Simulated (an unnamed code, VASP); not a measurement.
**Two plane-wave programs on CuO**

The input POSCAR:

```
CuO
1.0
    2.5525506100      0.0000000000      0.0000000000
    0.0000000000      2.5525506100      2.5525506100
    0.0000000000      0.0000000000      5.1051012200
Cu O
2 2
Direct
    0.0000000000      0.0000000000      0.0000000000
    0.0000000000      0.0000000000      0.5000000000
    0.5000000000      0.5000000000      0.0000000000
    0.5000000000      0.5000000000      0.5000000000
```

Contents of INCAR.step1:

```
SYSTEM = CuO
ALGO = Normal
EDIFF = 1E-4
ENCUT = 520
GGA = PE
ISMEAR = 0
ISPIN = 2
LASPH = .True.
LCHARG = .False.
LMAXMIX = 4
LREAL = .False.
LWAVE = .True.
MAGMOM = 1 -1 0 0
NBANDS = 29
NELM = 150
PREC = Accurate
SIGMA = 0.05
```

Contents of INCAR.step2:

```
SYSTEM = CuO
ALGO = Normal
EDIFF = 1E-6
ENCUT = 520
ISIF = 2
ISMEAR = 0
ISPIN = 2
ISTART = 1
LASPH = .True.
LCHARG = .True.
LELF = .True.
LMAXMIX = 4
LMIXTAU = .True.
LORBIT = 11
LREAL = .False.
LVHAR = .True.
LWAVE = .False.
MAGMOM = 1 -1 0 0
METAGGA = R2SCAN
NBANDS = 29
NELM = 150
PREC = Accurate
SIGMA = 0.05
```

The input KPOINTS:

```
k-points
0
Gamma
  7 7 7
  0 0 0
```

Input for the unnamed code:

```yaml
crystal:
  lattice:
    - [2.55255061, 0.0, 0.0]
    - [0.0, 2.55255061, 2.55255061]
    - [0.0, 0.0, 5.10510122]
  atoms:
    - { symbol: Cu, position: [0.0, 0.0, 0.0], spin: 1.0 }
    - { symbol: O, position: [0.5, 0.5, 0.0] }
    - { symbol: Cu, position: [0.0, 0.0, 0.5], spin: -1.0 }
    - { symbol: O, position: [0.5, 0.5, 0.5] }
basis:
  ecutwfc: 500
  ecutrho_ratio: 4
kpoints:
  mp_grid: { grid: [7, 7, 7] }
hamiltonian:
  xc: r2scan
scf:
  occupations: { method: gaussian, width: 0.05 }
  lower_state_search: "off"
  max_iter: 150
output:
  forces: true
  stress: true
  eigenvalues: true
  populations: true
  hubbard: { sites: [{ site: 0, l: d }, { site: 2, l: d }] }
magnetization:
  spin_polarized: true
```

Alike in both runs: task single point; functional r2SCAN; k mesh 7 × 7 × 7; occupations gaussian, width 0.05 eV; collinear spin.

|  | VASP | unnamed code |
| --- | --- | --- |
| version | VASP 6.6.1 | unnamed code |
| potentials or method | VASP PAW PBE potentials, release 64 (Cu, O) | scalar-relativistic, plane waves, PAW |
| plane-wave cutoff (eV) | 520 | 500 |
| valence electrons in the cell | 34 | 50 |

The unnamed code gave:

| Quantity | Value |
| --- | --- |
| gap on the k mesh at the Fermi level (eV) | none |
| pressure (GPa) | 13.8 |
| net moment per atom (μB) | 0.00 |
| size of the moment on the site where the two differ most (μB) | 0.44 |

Which values does VASP return?

gap on the k mesh at the Fermi level (eV): none; pressure (GPa): 12.9; net moment per atom (μB): 0.00; size of the moment on the site where the two differ most (μB): 0.00.

VASP's potentials were made for PBE, not for r2SCAN. Site moments also hang on the region over which each program counts them. A gap of «none» marks a metal or a gap that the smearing closes. VASP's potentials hold 34 valence electrons a cell and the unnamed code's 50, so a difference there can come from the potentials and not from the codes. The unnamed code's warnings: stability check not made.

Cost of the runs:

|  | unnamed code | VASP |
| --- | --- | --- |
| wall time | 2.6 s | not given |
| run on | 4 threads | 1 core |
| processor | Intel Xeon 6975P-C (Granite Rapids) | Intel Xeon Platinum 8259CL (Skylake/Cascade Lake) |
| launch command | `dft run input.yaml --threads 4 --pin off --max-ram 6144MiB --backend cpu --events-out ev --progress --plain --runs-dir out` | `mpirun -np 1 vasp_std > vasp.out` |

Each run was timed once on a shared host, so it is rough. A run may also have computed things that aren't shown. The unnamed code was a development build.
